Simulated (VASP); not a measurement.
A run of VASP 6.6.1:

INCAR

```
ALGO     = Normal         # electronic algorithm
EDIFF    = 1E-7           # SCF threshold, eV
EDIFFG   = -0.08          # ionic threshold
ENCUT    = 500            # plane-wave cutoff, eV
GGA      = PE             # functional
GGA_COMPAT= F            
IBRION   = 2              # ionic algorithm
ISIF     = 3              # what is computed and relaxed
ISMEAR   = 0              # smearing method
LASPH    = T              # aspherical terms in the spheres
LCHARG   = F              # write CHGCAR
LREAL    = F              # projectors in reciprocal space
LWAVE    = F              # write WAVECAR
NELM     = 120            # most SCF steps
NELMIN   = 4            
NSW      = 36             # ionic steps
PREC     = Accurate       # precision mode
SIGMA    = 0.2            # smearing width, eV
```

File KPOINTS:

```
k-points
0
Gamma
  3 3 6
```

Contents of POSCAR:

```
Si4B
1.0
    5.3954053100      0.0000000000      0.0000000000
    0.0000000000      5.3954053100      0.0000000000
    0.0000000000      0.0000000000      2.7177712800
Si B
4 1
Direct
    0.2859642300      0.0000000000      0.5000000000
    0.7140357700      0.0000000000      0.5000000000
    0.0000000000      0.2859642300      0.5000000000
    0.0000000000      0.7140357700      0.5000000000
    0.0000000000      0.0000000000      0.0000000000
```

Potentials or basis: VASP PAW PBE potentials, release 64 (Si, B).

The run is started by

```console
$ cat potpaw_PBE.64/Si/POTCAR potpaw_PBE.64/B/POTCAR > POTCAR
$ mpirun -np 1 vasp_std > vasp.out
```

Hardware: 1 thread of Intel Xeon 8481C (shared host).

Task: Estimate the wall time of this run.

Result: It took 120 s on 1 thread of Intel Xeon 8481C (shared host), peak memory 0.17 GiB. Counts: scf iterations 97, k points 12, ion steps 9.
